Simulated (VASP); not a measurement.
## SiC: elastic constants with LDA

The system is SiC.

```xyz
4
Lattice="2.9371 0.0000 0.0000 -1.4685 2.5436 0.0000 0.0000 0.0000 4.8144" Properties=species:S:1:pos:R:3 pbc="T T T"
Si    0.0000    1.6957    0.0221
Si    1.4685    0.8479    2.4293
C     0.0000    1.6957    1.8314
C     1.4685    0.8479    4.2387
```

```yaml
Program: VASP 6.6.1
Task: elastic constants
Functional: LDA
Potentials_or_basis: VASP PAW LDA potentials, release 64 (Si, C)
Cutoff: 600 eV
k_mesh: 12 × 12 × 6
Occupations: gaussian, width 0.01 eV
Spin: no spin polarisation
Dipole_correction: no
Ions_in_elastic_constants: relaxed
Further_INCAR_settings: ALGO = Normal; EDIFF = 1e-08; NBANDS = 16; IBRION = 6; POTIM = 0.015; NSW = 1; ISIF = 3
```

```yaml
Voigt_bulk_modulus: 356 GPa
Highest_phonon_frequency_at_Γ_LO-TO_splitting_left_out: 968 cm⁻¹
```

Phonon frequencies in cm⁻¹ (negative: imaginary):
```csv
q point,frequencies
"(0.000, 0.000, 0.000)",0 0 0 250 250 660 884 899 899 918 918 968
```

Elastic tensor in Voigt notation (GPa, in the Cartesian axes of the cell as first typed):
```
679 237 159   0   0   0
237 679 159   0   0   0
159 159 735   0   0   0
  0   0   0 160   0   0
  0   0   0   0 160   0
  0   0   0   0   0 221
```

Clamped-ion elastic tensor (GPa):
```
806 179  91   0   0   0
179 806  91   0   0   0
 91  91 869   0   0   0
  0   0   0 197   0   0
  0   0   0   0 197   0
  0   0   0   0   0 314
```

Wall time 33 min on 1 thread of AMD EPYC 7R43 64-Core Processor (Zen 3), with other jobs on the host, peak memory 0.5 GiB.

On the elastic constants: the cell is under a pressure of 35.3 GPa, the mean of the first three numbers on the first "in kB" line of OUTCAR. With IBRION = 6, VASP's tables follow a convention in which the nine constants of the upper-left block (C11, C12, …, C33) lack the cell's pressure, while stability, moduli and sound speeds follow from the slopes of stress against strain, which include it. So 35.3 GPa was added to those nine, and the others, such as C44, are unchanged. That makes C11 679 GPa in place of 644, and the Voigt bulk modulus 356 GPa in place of 321.

Caveat: the cell is under stress, which shifts elastic constants.
